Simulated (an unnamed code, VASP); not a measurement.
**Rb2BrCl: VASP beside the unnamed code**

POSCAR

```
Rb2BrCl
1.0
    2.3904422400      1.3801224708      7.8205418499
   -2.3904422400      1.3801224708      7.8205418499
    0.0000000000     -2.7602449415      7.8205418499
Cl Br Rb
1 1 2
Direct
    1.0000000000      0.0000000000      0.0000000000
    0.5000000000      0.5000000000      0.5000000000
    0.2539867098      0.2539867098      0.2539867098
    0.7460132902      0.7460132902      0.7460132902
```

INCAR.step1

```
PREC = Accurate ; ENCUT = 520
ISMEAR = 0 ; SIGMA = 0.01
LREAL = F ; LASPH = T
NELM = 80 ; NBANDS = 24
GGA = PE ; ALGO = Normal
EDIFF = 1E-4 ; LWAVE = T
LCHARG = F
```

The input INCAR.step2:

```
PREC = Accurate ; ENCUT = 520
EDIFF = 1E-6 ; ISMEAR = 0
SIGMA = 0.01 ; LREAL = F
LASPH = T ; NELM = 80
ALGO = Normal ; ISIF = 2
LWAVE = F ; LCHARG = F
METAGGA = R2SCAN ; LMIXTAU = T
NBANDS = 24 ; ISTART = 1
```

File KPOINTS:

```
regular mesh
0
Gamma
  6 6 6
```

Input for the unnamed code:

```yaml
crystal:
  lattice:
    - [2.39044224, 1.3801224708, 7.8205418499]
    - [-2.39044224, 1.3801224708, 7.8205418499]
    - [0.0, -2.7602449415, 7.8205418499]
  atoms:
    - { symbol: Cl, position: [1.0, 0.0, 0.0] }
    - { symbol: Br, position: [0.5, 0.5, 0.5] }
    - { symbol: Rb, position: [0.2539867098, 0.2539867098, 0.2539867098] }
    - { symbol: Rb, position: [0.7460132902, 0.7460132902, 0.7460132902] }
kpoints:
  mp_grid: { grid: [6, 6, 6] }
hamiltonian:
  xc: r2scan
scf:
  occupations: { method: fixed }
  n_extra_bands: 5
output:
  forces: true
  stress: true
  eigenvalues: true
```

Alike in both runs: task single point; functional r2SCAN; k mesh 6 × 6 × 6; no spin polarisation.

|  | VASP | unnamed code |
| --- | --- | --- |
| version | VASP 6.6.1 | unnamed code |
| potentials or method | VASP PAW PBE potentials, release 64 (Cl, Br, Rb_sv) | plane waves, PAW |
| plane-wave cutoff (eV) | 520 | 500 |
| occupations | gaussian, width 0.01 eV | fixed |
| valence electrons in the cell | 32 | 32 |

|  | VASP | unnamed code | unnamed code less VASP |
| --- | --- | --- | --- |
| gap on the k mesh at the Fermi level (eV) | 5.03 | 5.03 | -0.001 |
| pressure (GPa) | 0.0 | 0.0 | -0.01 |

VASP's potentials were made for PBE, not for r2SCAN.

Run times:

- unnamed code: 7 s of wall time on 2 threads of an Arm Neoverse V1, started by `dft run input.yaml --threads 2 --pin off --max-ram 2764MiB --backend cpu --events-out ev --progress --plain --runs-dir out`.

Each time is that of a single run on a host shared with other jobs, which can slow it. A run may also have computed things that aren't shown. The unnamed code was a development build. These times show the scale of the cost.
